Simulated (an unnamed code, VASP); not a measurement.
**One calculation of PdSeO, two programs**

File POSCAR:

```
PdSeO
1.0
    3.2777280896      0.0000000000      0.0000000000
   -1.6388640448      2.8385957923      0.0000000000
    0.0000000000      0.0000000000     29.3526821848
Pd O Se
1 1 1
Direct
    0.0000000000      0.0000000000      0.3119803488
    0.3333333333      0.6666666667      0.3456208903
    0.6666666667      0.3333333333      0.2622465565
```

INCAR.step1

```
SYSTEM = PdSeO
PREC     = Accurate       ! precision mode
ENCUT    = 520            ! plane-wave cutoff, eV
ISMEAR   = 0              ! smearing method
SIGMA    = 0.01           ! smearing width, eV
LREAL    = .False.        ! projectors in reciprocal space
LASPH    = .True.         ! aspherical terms in the spheres
NELM     = 100            ! most SCF steps
LDIPOL   = .True.       
IDIPOL   = 3            
DIPOL    = 0.5 0.5 0.307
NBANDS   = 18             ! bands
GGA      = PE             ! functional
ALGO     = Normal         ! electronic algorithm
EDIFF    = 1E-4           ! SCF threshold, eV
LWAVE    = .True.         ! write WAVECAR
LCHARG   = .False.        ! write CHGCAR
```

Contents of INCAR.step2:

```
SYSTEM = PdSeO
PREC     = Accurate       ! precision mode
ENCUT    = 520            ! plane-wave cutoff, eV
EDIFF    = 1E-7           ! SCF threshold, eV
ISMEAR   = 0              ! smearing method
SIGMA    = 0.01           ! smearing width, eV
LREAL    = .False.        ! projectors in reciprocal space
LASPH    = .True.         ! aspherical terms in the spheres
NELM     = 100            ! most SCF steps
ALGO     = Normal         ! electronic algorithm
ISIF     = 2              ! what is computed and relaxed
LWAVE    = .False.        ! write WAVECAR
LCHARG   = .False.        ! write CHGCAR
LDIPOL   = .True.       
IDIPOL   = 3            
DIPOL    = 0.5 0.5 0.307
METAGGA  = R2SCAN         ! meta-GGA
LMIXTAU  = .True.       
NBANDS   = 18             ! bands
ISTART   = 1
```

File KPOINTS:

```
regular mesh
0
Gamma
  12 12 1
  0 0 0
```

Input for the unnamed code:

```yaml
crystal:
  lattice:
    - [3.2777280896, 0.0, 0.0]
    - [-1.6388640448, 2.8385957923, 0.0]
    - [0.0, 0.0, 29.3526821848]
  atoms:
    - { symbol: Pd, position: [0.0, 0.0, 0.3119803488] }
    - { symbol: O, position: [0.3333333333, 0.6666666667, 0.3456208903] }
    - { symbol: Se, position: [0.6666666667, 0.3333333333, 0.2622465565] }
  periodic: [true, true, false]
kpoints:
  mp_grid: { grid: [12, 12, 1] }
  band_path:
    path:
      - [0.0, 0.0, 0.0]
      - [0.5, 0.0, 0.0]
      - [0.3333333333, 0.3333333333, 0.0]
      - [-0.125, 0.25, 0.0]
    npoints: 1
hamiltonian:
  xc: r2scan
scf:
  occupations: { method: fixed }
  n_extra_bands: 4
output:
  forces: true
  stress: true
  eigenvalues: true
  write_density: true
  write_potential: true
  elf: true
  volumetric_format: npy
```

Change from the starting cell: hydrostatic strain -3.0%.

Alike in both runs: task single point; functional r2SCAN; k mesh 12 × 12 × 1; no spin polarisation.

```csv
,VASP,unnamed code
version,VASP 6.6.1,unnamed code
potentials or method,"VASP PAW PBE potentials, release 64 (Pd, O, Se)","plane waves, PAW"
plane-wave cutoff (eV),520,500
occupations,"gaussian, width 0.01 eV",fixed
valence electrons in the cell,22,40
```

The unnamed code gave:

- gap on the k mesh at the Fermi level (eV): 0.44
- rms of the force components (eV/Å): 0.000

Task: Which values does VASP return?

Result: gap on the k mesh at the Fermi level (eV): 0.43; rms of the force components (eV/Å): 0.017.

VASP's potentials were made for PBE, not for r2SCAN. Atom by atom the forces differ by 0.017 eV/Å (rms over components). VASP's potentials hold 22 valence electrons a cell and the unnamed code's 40, so a difference there can come from the potentials and not from the codes. The unnamed code's warnings: xc potential rough in thin density.

Time and hardware:

- unnamed code: 25 s of wall time on 4 threads of an Arm Neoverse N1, started by `dft run input.yaml --threads 4 --pin off --max-ram 5529MiB --backend cpu --events-out ev --progress --plain --runs-dir out`.

Each time is that of a single run on a host shared with other jobs, which can slow it. A time includes anything else that the run computed. The unnamed code was a development build. These times show the scale of the cost.
